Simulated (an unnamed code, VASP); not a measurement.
**YbAuS3 in VASP and in the unnamed code**

INCAR

```
SYSTEM = YbAuS3
ALGO = Normal ; EDIFF = 1E-7
EDIFFG = -0.04 ; ENCUT = 600
GGA = PE ; IBRION = 2
ISIF = 3 ; ISMEAR = 0
ISPIN = 2 ; LASPH = .TRUE.
LCHARG = .FALSE. ; LMAXMIX = 6
LORBIT = 11 ; LREAL = .FALSE.
LWAVE = .FALSE. ; MAGMOM = 1 0 0 0 0
NELM = 150 ; NSW = 90
PREC = Accurate ; SIGMA = 0.1
```

KPOINTS

```
k-points
0
G
  4 4 4
  0 0 0
```

POSCAR

```
YbAuS3
1.0
    4.6605629000      0.0000000000      0.0000000000
    0.0000000000      4.6605629000      0.0000000000
    0.0000000000      0.0000000000      4.6605629000
Yb S Au
1 3 1
Direct
    0.0000000000      0.0000000000      0.0000000000
    0.0000000000      0.5000000000      0.5000000000
    0.5000000000      0.0000000000      0.5000000000
    0.5000000000      0.5000000000      0.0000000000
    0.5000000000      0.5000000000      0.5000000000
```

Input for the unnamed code:

```yaml
crystal:
  lattice:
    - [4.6605629, 0.0, 0.0]
    - [0.0, 4.6605629, 0.0]
    - [0.0, 0.0, 4.6605629]
  atoms:
    - { symbol: Yb, position: [0.0, 0.0, 0.0], spin: 1.0 }
    - { symbol: S, position: [0.0, 0.5, 0.5] }
    - { symbol: S, position: [0.5, 0.0, 0.5] }
    - { symbol: S, position: [0.5, 0.5, 0.0] }
    - { symbol: Au, position: [0.5, 0.5, 0.5] }
basis:
  ecutwfc: 420
kpoints:
  mp_grid: { grid: [4, 4, 4] }
hamiltonian:
  xc: pbe
scf:
  occupations: { method: gaussian, width: 0.1 }
  lower_state_search: "off"
output:
  forces: true
  stress: true
  eigenvalues: true
  populations: true
magnetization:
  spin_polarized: true
relax:
  adjacent_minimum: "off"
  f_tol: 0.04
  max_steps: 70
  cell: { stress_tol: 0.4 }
```

Change from the starting cell: species swapped into the CdNi3N type (Pm-3m, No. 221).

Alike in both runs: task relaxation of cell and atoms; functional PBE; k mesh 4 × 4 × 4; occupations gaussian, width 0.1 eV; collinear spin.

```csv
,VASP,unnamed code
version,VASP 6.6.1,unnamed code
potentials or method,"VASP PAW PBE potentials, release 64 (Yb, S, Au)","scalar-relativistic, plane waves, PAW"
plane-wave cutoff (eV),600,420
valence electrons in the cell,53,61
```

|  | VASP | unnamed code | unnamed code less VASP |
| --- | --- | --- | --- |
| gap on the k mesh at the Fermi level, each at its own relaxed structure (eV) | none | none | - |
| net moment per atom (μB) | 0.05 | 0.05 | -0.004 |
| size of the moment on the site where the two differ most (μB) | 0.23 | 0.21 | -0.015 |
| relaxed volume (Å³/atom) | 22.47 | 22.45 | -0.018 |
| relaxed length of the cell vector where the two differ most in proportion (Å) | 4.825 | 4.824 | -0.0013 |

Site moments also hang on the region over which each program counts them. A gap of «none» marks a metal or a gap that the smearing closes. VASP's potentials hold 53 valence electrons a cell and the unnamed code's 61, so a difference there can come from the potentials and not from the codes.

Spin-orbit coupling is off throughout.

How long it took:

- unnamed code: 22 s of wall time on 1 thread of an Intel Xeon Platinum 8488C (Sapphire Rapids), started by `dft run input.yaml --threads 1 --pin off --max-ram 2560MiB --backend cpu --events-out ev --progress --plain --runs-dir out`.

Each run was timed once on a shared host, so it is rough. The unnamed code's time covers its whole relaxation, of 3 steps. The unnamed code was a development build.
